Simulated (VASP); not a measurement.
# GaN in VASP: single point with revPBE+D3(BJ)

Aim: the single point of GaN with revPBE+D3(BJ).

Everything below comes from runs of VASP 6.6.1. Logs are shortened: lines on timing, memory, paths and dates and some standing lists are left out, and cuts for length are marked.

### 1 The cell of the first run

The cell holds a sheet with vacuum, 2 atoms: a = 3.217 Å, b = 3.217 Å, c = 23.800 Å, α = 90.00°, β = 90.00°, γ = 120.00°.

### 2 Single point, revPBE+D3(BJ)

INCAR

```
ALGO = Normal
DIPOL = 0.5 0.5 0.294
EDIFF = 1E-6
ENCUT = 520
GGA = RE
GGA_COMPAT = F
IDIPOL = 3
ISIF = 2
ISMEAR = 0
IVDW = 12
LASPH = T
LCHARG = F
LDIPOL = T
LREAL = F
LWAVE = F
NBANDS = 16
NELM = 120
NELMDL = -8
PREC = Accurate
SIGMA = 0.03
```

KPOINTS

```
k-points
0
Gamma
  12 12 1
```

POSCAR

```
GaN
1.0
    3.2169218076      0.0000000000      0.0000000000
   -1.6084609038      2.7859360073      0.0000000000
    0.0000000000      0.0000000000     23.8000000000
Ga N
1 1
Direct
    0.3333333333      0.6666666667      0.2941176471
    0.6666666667      0.3333333333      0.2941176471
```

Potentials or basis: VASP PAW PBE potentials, release 64 (Ga_d, N).

The run is started by

```bash
> cat potpaw_PBE.64/Ga_d/POTCAR potpaw_PBE.64/N/POTCAR > POTCAR
> mpirun -np 1 vasp_std > vasp.out
```

OUTCAR:

```text
EDIFF = 1E-6
   ENCUT = 520
   GGA = RE
   ISIF = 2
   ISMEAR = 0
   IVDW = 12
   LASPH = T
   LREAL = F
   NELM = 120
   NELMDL = -8
   PREC = Accurate
 IVDW          = 12

 ion  position               nearest neighbor table
   1  0.333  0.667  0.294-   2 1.86   2 1.86   2 1.86
   2  0.667  0.333  0.294-   1 1.86   1 1.86   1 1.86

  LATTYP: Found a hexagonal cell.
 ALAT       =     3.2169218076
 C/A-ratio  =     7.3983769030

  Lattice vectors:

 A1 = (   3.2169218076,   0.0000000000,   0.0000000000)
 A2 = (  -1.6084609038,   2.7859360073,   0.0000000000)
 A3 = (   0.0000000000,   0.0000000000,  23.8000000000)

Analysis of symmetry for initial positions (statically):
=====================================================================
 Subroutine PRICEL returns:
 Original cell was already a primitive cell.

 Routine SETGRP: Setting up the symmetry group for a
 hexagonal supercell.

 Subroutine GETGRP returns: Found 12 space group operations
 (whereof  6 operations were pure point group operations)
 out of a pool of 24 trial point group operations.

The static configuration has the point symmetry C_3v.
 The point group associated with its full space group is D_3h.

Analysis of symmetry for dynamics (positions and initial velocities):
=====================================================================
 Subroutine PRICEL returns:
 Original cell was already a primitive cell.

 Routine SETGRP: Setting up the symmetry group for a
 hexagonal supercell.

 Subroutine GETGRP returns: Found 12 space group operations
 (whereof  6 operations were pure point group operations)
 out of a pool of 24 trial point group operations.

The dynamic configuration has the point symmetry C_3v.
 The point group associated with its full space group is D_3h.

 Subroutine INISYM returns: Found 12 space group operations
 (whereof  6 operations are pure point group operations),
 and found     1 'primitive' translations

----------------------------------------------------------------------------------------

                                     Primitive cell

  volume of cell :     213.2989

  direct lattice vectors                    reciprocal lattice vectors
     3.216921808  0.000000000  0.000000000     0.310856172  0.179472895  0.000000000
    -1.608460904  2.785936007  0.000000000     0.000000000  0.358945790  0.000000000
     0.000000000  0.000000000 23.800000000     0.000000000  0.000000000  0.042016807

  length of vectors
     3.216921808  3.216921808 23.800000000     0.358945790  0.358945790  0.042016807

  position of ions in fractional coordinates (direct lattice)
     0.333333333  0.666666667  0.294117647
     0.666666667  0.333333333  0.294117647

  ion indices of the primitive-cell ions
   primitive index   ion index
                 1           1
                 2           2

----------------------------------------------------------------------------------------

 KPOINTS: k-points

Automatic generation of k-mesh.
 Grid dimensions read from file:
 generate k-points for:   12   12    1

 Generating k-lattice:

  Cartesian coordinates                     Fractional coordinates (reciprocal lattice)
     0.025904681  0.014956075  0.000000000     0.083333333  0.000000000  0.000000000
     0.000000000  0.029912149  0.000000000     0.000000000  0.083333333  0.000000000
     0.000000000  0.000000000  0.042016807     0.000000000  0.000000000  1.000000000

  Length of vectors
     0.029912149  0.029912149  0.042016807

  Shift w.r.t. Gamma in fractional coordinates (k-lattice)
     0.000000000  0.000000000  0.000000000

 Subroutine IBZKPT returns following result:
 ===========================================

 Found     19 irreducible k-points:

 Following reciprocal coordinates:
            Coordinates               Weight
  0.000000  0.000000  0.000000      1.000000
  0.083333  0.000000  0.000000      6.000000
  0.166667  0.000000  0.000000      6.000000
  0.250000  0.000000  0.000000      6.000000
  0.333333 -0.000000  0.000000      6.000000
  0.416667  0.000000  0.000000      6.000000
[... 11 lines left out ...]
  0.333333  0.250000  0.000000     12.000000
  0.333333  0.333333  0.000000      2.000000
   k-points           NKPTS =     19   k-points in BZ     NKDIM =     19   number of bands    NBANDS=     16
   number of dos      NEDOS =    301   number of ions     NIONS =      2
   total plane-waves  NPLWV = 103680
   dimension x,y,z NGX =    24 NGY =   24 NGZ =  180
   dimension x,y,z NGXF=    48 NGYF=   48 NGZF=  360
   ions per type =               1   1
   NGX,Y,Z   is equivalent  to a cutoff of  12.40, 12.40, 12.57 a.u.
   NGXF,Y,Z  is equivalent  to a cutoff of  24.81, 24.81, 25.15 a.u.
 SYSTEM =  unknown system
   PREC   = accura    normal or accurate (medium, high low for compatibility)
   ISTART =      0    job   : 0-new  1-cont  2-samecut
   ICHARG =      2    charge: 1-file 2-atom 10-const
   ISPIN  =      1    spin polarized calculation?
   LNONCOLLINEAR =      F non collinear calculations
   LSORBIT =      F    spin-orbit coupling
   LASPH  =      T    aspherical Exc in radial PAW
   ENCUT  =  520.0 eV  38.22 Ry    6.18 a.u.   5.98  5.98 44.25*2*pi/ulx,y,z
   NELM   =    120;   NELMIN=  2; NELMDL= -8     # of ELM steps
   EDIFF  = 0.1E-05   stopping-criterion for ELM
   LREAL  =      F    real-space projection
   EDIFFG = 0.1E-04   stopping-criterion for IOM
   NSW    =      0    number of steps for IOM
   IBRION =     -1    ionic relax: 0-MD 1-quasi-New 2-CG
   NFREE  =      0    steps in history (QN), initial steepest desc. (CG)
   ISIF   =      2    stress and relaxation
   ISYM   =      2    0-nonsym 1-usesym 2-fastsym
   POTIM  = 0.5000    time-step for ionic-motion
   TEBEG  =    0.0;   TEEND  =   0.0 temperature during run
   PSTRESS=    0.0 pullay stress
   NELECT =      18.0000    total number of electrons
   NUPDOWN=      -1.0000    fix difference up-down
   EMIN   =  10.00;   EMAX   =-10.00  energy-range for DOS
   EFERMI =   0.00;   METHOD = LEGACY
   ISMEAR =     0;   SIGMA  =   0.03  broadening in eV -4-tet -1-fermi 0-gaus
   EFERMI_NEDOS =   21; number of points for ismear=-14 and -15
   IALGO  =     38    algorithm
   IMIX   =      4    mixing-type and parameters
     AMIX     =   0.40;   BMIX     =  1.00
     AMIX_MAG =   1.60;   BMIX_MAG =  1.00
  volume/ion in A,a.u.               =     106.65       719.71
  Fermi-wavevector in a.u.,A,eV,Ry     =   0.718074  1.356964  7.015584  0.515631
  Thomas-Fermi vector in A             =   1.806919
   LORBIT       =      0    0 simple, 1 ext, 2 COOP (PROOUT), +10 PAW based schemes
   GGA     = RE    functional components
   LHFCALC =     F    Hartree Fock is set to
   AEXX    =    0.0000 exact exchange contribution
   IVDW    =    12    specifies the selected vdW correction
   LEPSILON=     F    determine dielectric tensor
   LRPA    =     F    only Hartree local field effects (RPA)
 non-spin polarized calculation
 Gauss-broadening in eV      SIGMA  =   0.03
  energy-cutoff  :      520.00
  volume of cell :      213.30
 maximum number of plane-waves:      5814
 NGX is ok and might be reduce to    24

 dipolmoment           0.000000      0.000000     -0.000012 electrons x Angstroem

 number of electron      17.9999983 magnetization

 dipolmoment           0.000000      0.000000      0.000002 electrons x Angstroem

 Free energy of the ion-electron system (eV)
  ---------------------------------------------------
  ext. energy  EPLUGINS =         0.00000000
  ---------------------------------------------------
  free energy    TOTEN  =       -10.88890933 eV

  energy without entropy =      -10.88890933  energy(sigma->0) =      -10.88890933

 E-fermi :  -3.8884     XC(G=0):  -1.8394

 val. band max:       -4.0703726513   @ k =   0.3333   0.3333   0.0000
 cond. band min:      -1.8849637575   @ k =   0.0000   0.0000   0.0000
 fundamental gap:      2.1854088939
 Fermi energy:        -3.8883715680

 k-point     1 :       0.0000    0.0000    0.0000
  band No.  band energies     occupation
      1     -19.3400      2.00000
      2     -17.4323      2.00000
      3     -17.4323      2.00000
      4     -17.2101      2.00000
      5     -17.2101      2.00000
      6     -16.5445      2.00000
[... 8 lines left out ...]
     15       2.4752      0.00000
     16       2.8000      0.00000

 k-point     2 :       0.0833    0.0000    0.0000
  band No.  band energies     occupation
      1     -19.2883      2.00000
      2     -17.4370      2.00000
      3     -17.4132      2.00000
      4     -17.2184      2.00000
      5     -17.2113      2.00000
      6     -16.5061      2.00000
[... 8 lines left out ...]
     15       2.6264      0.00000
     16       2.8781      0.00000

 k-point     3 :       0.1667    0.0000    0.0000
  band No.  band energies     occupation
      1     -19.1512      2.00000
      2     -17.4435      2.00000
      3     -17.3602      2.00000
      4     -17.2406      2.00000
      5     -17.2146      2.00000
      6     -16.3863      2.00000
[... 8 lines left out ...]
     15       3.0579      0.00000
     16       3.0927      0.00000

 k-point     4 :       0.2500    0.0000    0.0000
  band No.  band energies     occupation
      1     -18.9785      2.00000
      2     -17.4371      2.00000
      3     -17.2859      2.00000
      4     -17.2703      2.00000
      5     -17.2191      2.00000
      6     -16.1716      2.00000
[... 8 lines left out ...]
     15       3.4564      0.00000
     16       3.6603      0.00000

 k-point     5 :       0.3333   -0.0000    0.0000
  band No.  band energies     occupation
      1     -18.8307      2.00000
      2     -17.4132      2.00000
      3     -17.2993      2.00000
      4     -17.2236      2.00000
      5     -17.2093      2.00000
      6     -15.8617      2.00000
[... 8 lines left out ...]
     15       4.1358      0.00000
     16       4.3031      0.00000

 k-point     6 :       0.4167    0.0000    0.0000
  band No.  band energies     occupation
      1     -18.7425      2.00000
      2     -17.3862      2.00000
      3     -17.3200      2.00000
      4     -17.2269      2.00000
      5     -17.1516      2.00000
      6     -15.5331      2.00000
[... 8 lines left out ...]
     15       5.1238      0.00000
     16       5.1435      0.00000
[... 172 lines left out ...]
 k-point    16 :       0.4167    0.1667    0.0000
  band No.  band energies     occupation
      1     -18.6704      2.00000
      2     -17.4076      2.00000
      3     -17.3200      2.00000
      4     -17.2431      2.00000
      5     -17.1345      2.00000
      6     -15.2189      2.00000
[... 8 lines left out ...]
     15       6.2333      0.00000
     16       6.3094      0.00000

 k-point    17 :       0.2500    0.2500    0.0000
  band No.  band energies     occupation
      1     -18.6888      2.00000
      2     -17.4318      2.00000
      3     -17.3096      2.00000
      4     -17.2461      2.00000
      5     -17.1510      2.00000
      6     -15.3641      2.00000
[... 8 lines left out ...]
     15       5.2833      0.00000
     16       5.3620      0.00000

 k-point    18 :       0.3333    0.2500    0.0000
  band No.  band energies     occupation
      1     -18.6442      2.00000
      2     -17.4260      2.00000
      3     -17.3133      2.00000
      4     -17.2542      2.00000
      5     -17.1380      2.00000
      6     -15.1238      2.00000
[... 8 lines left out ...]
     15       6.1359      0.00000
     16       6.2863      0.00000

 k-point    19 :       0.3333    0.3333    0.0000
  band No.  band energies     occupation
      1     -18.6251      2.00000
      2     -17.4297      2.00000
      3     -17.3109      2.00000
      4     -17.2609      2.00000
      5     -17.1370      2.00000
      6     -15.0252      2.00000
[... 8 lines left out ...]
     15       6.9062      0.00000
     16       7.2492      0.00000

------------------------ aborting loop because EDIFF is reached ----------------------------------------

 vacuum level on the upper side and lower side of the slab       (xc-potential included)        -0.009        -0.009

 Edisp (eV)   -0.35812

 E8    (eV) :    -0.2471

  FORCE on cell =-STRESS in cart. coord.  units (eV):
  Direction    XX          YY          ZZ          XY          YZ          ZX
  --------------------------------------------------------------------------------------
  -------------------------------------------------------------------------------------
  Total      -0.12131    -0.12131    -0.01344    -0.00000     0.00000    -0.00000
  in kB      -0.91121    -0.91121    -0.10095    -0.00000     0.00000    -0.00000
  external pressure =       -0.64 kB  Pullay stress =        0.00 kB

 VOLUME and BASIS-vectors are now :
 -----------------------------------------------------------------------------
  energy-cutoff  :      520.00
  volume of cell :      213.30
      direct lattice vectors                 reciprocal lattice vectors
     3.216921808  0.000000000  0.000000000     0.310856172  0.179472895  0.000000000
    -1.608460904  2.785936007  0.000000000     0.000000000  0.358945790  0.000000000
     0.000000000  0.000000000 23.800000000     0.000000000  0.000000000  0.042016807

 POSITION                                       TOTAL-FORCE (eV/Angst)
 -----------------------------------------------------------------------------------
     -0.00000      1.85729      7.00000        -0.000000      0.000000     -0.000000
      1.60846      0.92865      7.00000         0.000000      0.000000      0.000000
 -----------------------------------------------------------------------------------
    total drift:                                0.000006     -0.000004      0.000258

  FREE ENERGIE OF THE ION-ELECTRON SYSTEM (eV)
  ---------------------------------------------------
  free  energy   TOTEN  =       -11.2470267835 eV

  energy  without entropy=      -11.2470267835  energy(sigma->0) =      -11.24702678

 vacuum level on the upper side and lower side of the slab         1.085         1.085
```

It took 1.8 min on 1 thread of Intel Xeon Platinum 8375C at 2.90GHz (Ice Lake), shared host; peak memory 0.33 GiB.

Results:

| Item | Value |
| --- | --- |
| Free energy | -11.2470 eV |
| Band gap on the k mesh | 2.19 eV (least direct gap 2.49 eV) |
| Dispersion energy per atom | -0.179 eV |

Levels at points of the mesh, in eV from the valence-band top:
```
           k point  band 6  band 7  band 8  band 9  band 10  band 11  band 12  band 13
(0.00, 0.00, 0.00)  -12.47   -2.53   -0.31   -0.31     2.19     4.66     4.96     5.38
(0.50, 0.00, 0.00)  -11.31   -6.04   -2.07   -0.33     4.82     5.26     8.29     9.16
```

Caveat: the PAW data sets were made with another functional, which shifts forces and pressure a little.
